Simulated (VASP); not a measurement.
# YbB2 (P6/mmm) in VASP: single point with PBE

Aim: the single point of YbB2 with PBE.

All numbers are computed with VASP 6.6.1; they aren't measurements. Logs are shortened: lines on timing, memory, paths and dates and some standing lists are left out, and cuts for length are marked.

## 1. The cell of the first run

The structure is hexagonal, space group P6/mmm (No. 191). The conventional cell has a = 3.250 Å, b = 3.250 Å, c = 3.732 Å, α = 90.00°, β = 90.00°, γ = 120.00°. Within 3.5 Å of Yb (site symmetry 6/mmm) lie 12 B at 2.65 Å and 6 Yb at 3.25 Å. B (site symmetry -6m2) has 3 B at 1.88 Å within 2.5 Å.

## 2. Single point, PBE

The input, INCAR:

```
SYSTEM = YbB2
  PREC = Accurate
  ENCUT = 600
  EDIFF = 1E-6
  ISMEAR = -1
  SIGMA = 0.1
  LREAL = .False.
  LASPH = .True.
  NELM = 200
  ALGO = Normal
  ISIF = 2
  LWAVE = .False.
  LCHARG = .False.
  GGA = PE
  NBANDS = 22
  GGA_COMPAT = .False.
  LMAXMIX = 6
```

The input, KPOINTS:

```
Automatic mesh
0
Gamma
  11 11 9
  0 0 0
```

The input, POSCAR:

```
YbB2
1.0
    3.2503000000      0.0000000000      0.0000000000
   -1.6251500000      2.8148423700      0.0000000000
    0.0000000000      0.0000000000      3.7315000000
Yb B
1 2
Direct
    0.0000000000      0.0000000000      0.0000000000
    0.3333333300      0.6666666700      0.5000000000
    0.6666666700      0.3333333300      0.5000000000
```

Potentials or basis: VASP PAW PBE potentials, release 64 (Yb, B).

The run is started by

```bash
> cat potpaw_PBE.64/Yb/POTCAR potpaw_PBE.64/B/POTCAR > POTCAR
> mpirun -np 1 vasp_std > vasp.out
```

OUTCAR:

```text
SYSTEM = YbB2
   PREC = Accurate
   ENCUT = 600
   EDIFF = 1E-6
   ISMEAR = -1
   LREAL = .False.
   LASPH = .True.
   NELM = 200
   ISIF = 2
   GGA = PE

 ion  position               nearest neighbor table
   1  0.000  0.000  0.000-   2 2.65   3 2.65   2 2.65   3 2.65   3 2.65   3 2.65   2 2.65   2 2.65
                             3 2.65   3 2.65   2 2.65   2 2.65
   2  0.333  0.667  0.500-   3 1.88   3 1.88   3 1.88   1 2.65   1 2.65   1 2.65   1 2.65   1 2.65
                             1 2.65
   3  0.667  0.333  0.500-   2 1.88   2 1.88   2 1.88   1 2.65   1 2.65   1 2.65   1 2.65   1 2.65
                             1 2.65

  LATTYP: Found a hexagonal cell.
 ALAT       =     3.2503000000
 C/A-ratio  =     1.1480478725

  Lattice vectors:

 A1 = (   3.2503000000,   0.0000000000,   0.0000000000)
 A2 = (  -1.6251500000,   2.8148423700,   0.0000000000)
 A3 = (   0.0000000000,   0.0000000000,   3.7315000000)

Analysis of symmetry for initial positions (statically):
=====================================================================
 Subroutine PRICEL returns:
 Original cell was already a primitive cell.

 Routine SETGRP: Setting up the symmetry group for a
 hexagonal supercell.

 Subroutine GETGRP returns: Found 24 space group operations
 (whereof 24 operations were pure point group operations)
 out of a pool of 24 trial point group operations.

The static configuration has the point symmetry D_6h.

Analysis of symmetry for dynamics (positions and initial velocities):
=====================================================================
 Subroutine PRICEL returns:
 Original cell was already a primitive cell.

 Routine SETGRP: Setting up the symmetry group for a
 hexagonal supercell.

 Subroutine GETGRP returns: Found 24 space group operations
 (whereof 24 operations were pure point group operations)
 out of a pool of 24 trial point group operations.

The dynamic configuration has the point symmetry D_6h.

 Subroutine INISYM returns: Found 24 space group operations
 (whereof 24 operations are pure point group operations),
 and found     1 'primitive' translations

----------------------------------------------------------------------------------------

                                     Primitive cell

  volume of cell :      34.1398

  direct lattice vectors                    reciprocal lattice vectors
     3.250300000  0.000000000  0.000000000     0.307663908  0.177629840  0.000000000
    -1.625150000  2.814842370  0.000000000     0.000000000  0.355259680  0.000000000
     0.000000000  0.000000000  3.731500000     0.000000000  0.000000000  0.267988744

  length of vectors
     3.250300000  3.250300000  3.731500000     0.355259680  0.355259680  0.267988744

  position of ions in fractional coordinates (direct lattice)
     0.000000000  0.000000000  0.000000000
     0.333333330  0.666666670  0.500000000
     0.666666670  0.333333330  0.500000000

  ion indices of the primitive-cell ions
   primitive index   ion index
                 1           1
                 2           2
                 3           3

----------------------------------------------------------------------------------------

 KPOINTS: Automatic mesh

Automatic generation of k-mesh.
 Grid dimensions read from file:
 generate k-points for:   11   11    9

 Generating k-lattice:

  Cartesian coordinates                     Fractional coordinates (reciprocal lattice)
     0.027969446  0.016148167  0.000000000     0.090909091  0.000000000  0.000000000
     0.000000000  0.032296335  0.000000000     0.000000000  0.090909091  0.000000000
     0.000000000  0.000000000  0.029776527     0.000000000  0.000000000  0.111111111

  Length of vectors
     0.032296335  0.032296335  0.029776527

  Shift w.r.t. Gamma in fractional coordinates (k-lattice)
     0.000000000  0.000000000  0.000000000

 Subroutine IBZKPT returns following result:
 ===========================================

 Found     80 irreducible k-points:

 Following reciprocal coordinates:
            Coordinates               Weight
  0.000000  0.000000  0.000000      1.000000
  0.090909  0.000000  0.000000      6.000000
  0.181818 -0.000000  0.000000      6.000000
  0.272727  0.000000  0.000000      6.000000
  0.363636 -0.000000  0.000000      6.000000
  0.454545  0.000000  0.000000      6.000000
[... 16 lines left out ...]
  0.090909  0.090909  0.111111     12.000000
  0.181818  0.090909  0.111111     24.000000
 [... further k-points ...]
   k-points           NKPTS =     80   k-points in BZ     NKDIM =     80   number of bands    NBANDS=     22
   number of dos      NEDOS =    301   number of ions     NIONS =      3
   total plane-waves  NPLWV =  23520
   dimension x,y,z NGX =    28 NGY =   28 NGZ =   30
   dimension x,y,z NGXF=    56 NGYF=   56 NGZF=   60
   ions per type =               1   2
   NGX,Y,Z   is equivalent  to a cutoff of  14.32, 14.32, 13.37 a.u.
   NGXF,Y,Z  is equivalent  to a cutoff of  28.64, 28.64, 26.73 a.u.
 SYSTEM =  YbB2
   PREC   = accura    normal or accurate (medium, high low for compatibility)
   ISTART =      0    job   : 0-new  1-cont  2-samecut
   ICHARG =      2    charge: 1-file 2-atom 10-const
   ISPIN  =      1    spin polarized calculation?
   LNONCOLLINEAR =      F non collinear calculations
   LSORBIT =      F    spin-orbit coupling
   LASPH  =      T    aspherical Exc in radial PAW
   ENCUT  =  600.0 eV  44.10 Ry    6.64 a.u.   6.49  6.49  7.45*2*pi/ulx,y,z
   NELM   =    200;   NELMIN=  2; NELMDL= -5     # of ELM steps
   EDIFF  = 0.1E-05   stopping-criterion for ELM
   LREAL  =      F    real-space projection
   EDIFFG = 0.1E-04   stopping-criterion for IOM
   NSW    =      0    number of steps for IOM
   IBRION =     -1    ionic relax: 0-MD 1-quasi-New 2-CG
   NFREE  =      0    steps in history (QN), initial steepest desc. (CG)
   ISIF   =      2    stress and relaxation
   ISYM   =      2    0-nonsym 1-usesym 2-fastsym
   POTIM  = 0.5000    time-step for ionic-motion
   TEBEG  =    0.0;   TEEND  =   0.0 temperature during run
   PSTRESS=    0.0 pullay stress
   NELECT =      30.0000    total number of electrons
   NUPDOWN=      -1.0000    fix difference up-down
   EMIN   =  10.00;   EMAX   =-10.00  energy-range for DOS
   EFERMI =   0.00;   METHOD = LEGACY
   ISMEAR =    -1;   SIGMA  =   0.10  broadening in eV -4-tet -1-fermi 0-gaus
   EFERMI_NEDOS =   21; number of points for ismear=-14 and -15
   IALGO  =     38    algorithm
   IMIX   =      4    mixing-type and parameters
     AMIX     =   0.40;   BMIX     =  1.00
     AMIX_MAG =   1.60;   BMIX_MAG =  1.00
  volume/ion in A,a.u.               =      11.38        76.80
  Fermi-wavevector in a.u.,A,eV,Ry     =   1.568056  2.963196 33.454003  2.458800
  Thomas-Fermi vector in A             =   2.670144
   LORBIT       =      0    0 simple, 1 ext, 2 COOP (PROOUT), +10 PAW based schemes
   GGA     = PE    functional components
   LHFCALC =     F    Hartree Fock is set to
   AEXX    =    0.0000 exact exchange contribution
   IVDW    =     0    specifies the selected vdW correction
   LEPSILON=     F    determine dielectric tensor
   LRPA    =     F    only Hartree local field effects (RPA)
 non-spin polarized calculation
  energy-cutoff  :      600.00
  volume of cell :       34.14
 maximum number of plane-waves:      1157
 NGX is ok and might be reduce to    28

 number of electron      29.9999995 magnetization

 Free energy of the ion-electron system (eV)
  ---------------------------------------------------
  ext. energy  EPLUGINS =         0.00000000
  ---------------------------------------------------
  free energy    TOTEN  =       -18.17055725 eV

  energy without entropy =      -18.03533434  energy(sigma->0) =      -18.10294580

 E-fermi :   4.0934     XC(G=0): -12.3114

 val. band max:        4.0815496143   @ k =   0.3636   0.0909   0.3333
 cond. band min:       4.1104814314   @ k =   0.0909   0.0000   0.0000
 fundamental gap:      0.0289318171
 Fermi energy:         4.0934447800

 k-point     1 :       0.0000    0.0000    0.0000
  band No.  band energies     occupation
      1     -46.8035      2.00000
      2     -19.0094      2.00000
      3     -18.6297      2.00000
      4     -18.6297      2.00000
      5      -7.0164      2.00000
      6       2.5713      2.00000
[... 14 lines left out ...]
     21      10.9085      0.00000
     22      11.5389      0.00000

 k-point     2 :       0.0909    0.0000    0.0000
  band No.  band energies     occupation
      1     -46.7984      2.00000
      2     -18.9950      2.00000
      3     -18.7129      2.00000
      4     -18.6472      2.00000
      5      -6.8475      2.00000
      6       2.5373      2.00000
[... 14 lines left out ...]
     21      11.4604      0.00000
     22      11.5575      0.00000

 k-point     3 :       0.1818   -0.0000    0.0000
  band No.  band energies     occupation
      1     -46.7847      2.00000
      2     -18.9559      2.00000
      3     -18.9289      2.00000
      4     -18.6938      2.00000
      5      -6.3657      2.00000
      6       1.6850      2.00000
[... 14 lines left out ...]
     21      11.4929      0.00000
     22      12.6556      0.00000

 k-point     4 :       0.2727    0.0000    0.0000
  band No.  band energies     occupation
      1     -46.7668      2.00000
      2     -19.1975      2.00000
      3     -18.9043      2.00000
      4     -18.7541      2.00000
      5      -5.6279      2.00000
      6       0.3258      2.00000
[... 14 lines left out ...]
     21      11.4414      0.00000
     22      14.2181      0.00000

 k-point     5 :       0.3636   -0.0000    0.0000
  band No.  band energies     occupation
      1     -46.7503      2.00000
      2     -19.4319      2.00000
      3     -18.8563      2.00000
      4     -18.8088      2.00000
      5      -4.6907      2.00000
      6      -1.0487      2.00000
[... 14 lines left out ...]
     21      12.1084      0.00000
     22      15.6904      0.00000

 k-point     6 :       0.4545    0.0000    0.0000
  band No.  band energies     occupation
      1     -46.7404      2.00000
      2     -19.5663      2.00000
      3     -18.8410      2.00000
      4     -18.8276      2.00000
      5      -3.5996      2.00000
      6      -2.3623      2.00000
[... 14 lines left out ...]
     21      13.0071      0.00000
     22      14.3985      0.00000

 k-point     7 :       0.0909    0.0909    0.0000
  band No.  band energies     occupation
      1     -46.7890      2.00000
      2     -18.9682      2.00000
      3     -18.8572      2.00000
      4     -18.6844      2.00000
      5      -6.5222      2.00000
      6       2.0894      2.00000
[... 324 lines left out ...]
      6       0.2737      2.00000
[... 14 lines left out ...]
     21      11.9314      0.00000
     22      13.7830      0.00000

 k-point    21 :       0.3636   -0.0000    0.1111
  band No.  band energies     occupation
      1     -46.7496      2.00000
      2     -19.4262      2.00000
      3     -18.8863      2.00000
      4     -18.8056      2.00000
      5      -4.6178      2.00000
      6      -1.0935      2.00000
[... 14 lines left out ...]
     21      12.3455      0.00000
     22      14.7363      0.00000

 k-point    22 :       0.4545    0.0000    0.1111
  band No.  band energies     occupation
      1     -46.7398      2.00000
      2     -19.5600      2.00000
      3     -18.8562      2.00000
      4     -18.8376      2.00000
      5      -3.5700      2.00000
      6      -2.3837      2.00000
[... 14 lines left out ...]
     21      13.0887      0.00000
     22      14.3151      0.00000

 k-point    23 :       0.0909    0.0909    0.1111
  band No.  band energies     occupation
      1     -46.7883      2.00000
      2     -19.0049      2.00000
      3     -18.8530      2.00000
      4     -18.6819      2.00000
      5      -6.3678      2.00000
      6       1.9529      2.00000
[... 14 lines left out ...]
     21      11.8906      0.00000
     22      12.1556      0.00000

 k-point    24 :       0.1818    0.0909    0.1111
  band No.  band energies     occupation
      1     -46.7725      2.00000
      2     -19.0831      2.00000
      3     -18.9553      2.00000
      4     -18.7477      2.00000
      5      -5.7850      2.00000
      6       0.9453      2.00000
[... 14 lines left out ...]
     21      12.6677      0.00000
     22      12.7115      0.00000

 [... further k-points ...]

------------------------ aborting loop because EDIFF is reached ----------------------------------------

  FORCE on cell =-STRESS in cart. coord.  units (eV):
  Direction    XX          YY          ZZ          XY          YZ          ZX
  --------------------------------------------------------------------------------------
  -------------------------------------------------------------------------------------
  Total        0.0522815      0.0522815      1.8383680      0.0000000      0.0000000      0.0000000
  in kB        2.4535635      2.4535635     86.2744225      0.0000000      0.0000000      0.0000000
  external PRESSURE =      30.3938498 kB  Pullay stress =       0.0000000 kB

 VOLUME and BASIS-vectors are now :
 -----------------------------------------------------------------------------
  energy-cutoff  :      600.00
  volume of cell :       34.14
      direct lattice vectors                 reciprocal lattice vectors
     3.250300000  0.000000000  0.000000000     0.307663908  0.177629840  0.000000000
    -1.625150000  2.814842370  0.000000000     0.000000000  0.355259680  0.000000000
     0.000000000  0.000000000  3.731500000     0.000000000  0.000000000  0.267988744

 POSITION                                       TOTAL-FORCE (eV/Angst)
 -----------------------------------------------------------------------------------
      0.00000      0.00000      0.00000         0.000000      0.000000      0.000000
     -0.00000      1.87656      1.86575        -0.000000      0.000000      0.000000
      1.62515      0.93828      1.86575         0.000000     -0.000000     -0.000000
 -----------------------------------------------------------------------------------
    total drift:                               -0.000000     -0.000000     -0.000000

  FREE ENERGIE OF THE ION-ELECTRON SYSTEM (eV)
  ---------------------------------------------------
  free  energy   TOTEN  =       -18.1705572506 eV

  energy  without entropy=      -18.0353343425  energy(sigma->0) =      -18.10294580
```

It took 3.5 min on 1 thread of Intel Xeon 8481C, shared host; peak memory 0.24 GiB.

Results:

- Free energy: -18.1706 eV
- Pressure: 3.0 GPa
- Band gap on the k mesh: zero (bands 15 and 16 overlap by 1.30 eV)

Stress tensor (GPa, compression positive):
```
0.25 0.00 0.00
0.00 0.25 0.00
0.00 0.00 8.63
```

Caveat: the stress differs along the axes, from 0 to 9 GPa; spin-orbit coupling is left out, which moves the levels of the heavy elements. Spin polarisation is off, so any magnetic state and its effect on volume and gap are missing.

The gap in the log of VASP goes by the Fermi energy; the results here count the filled bands.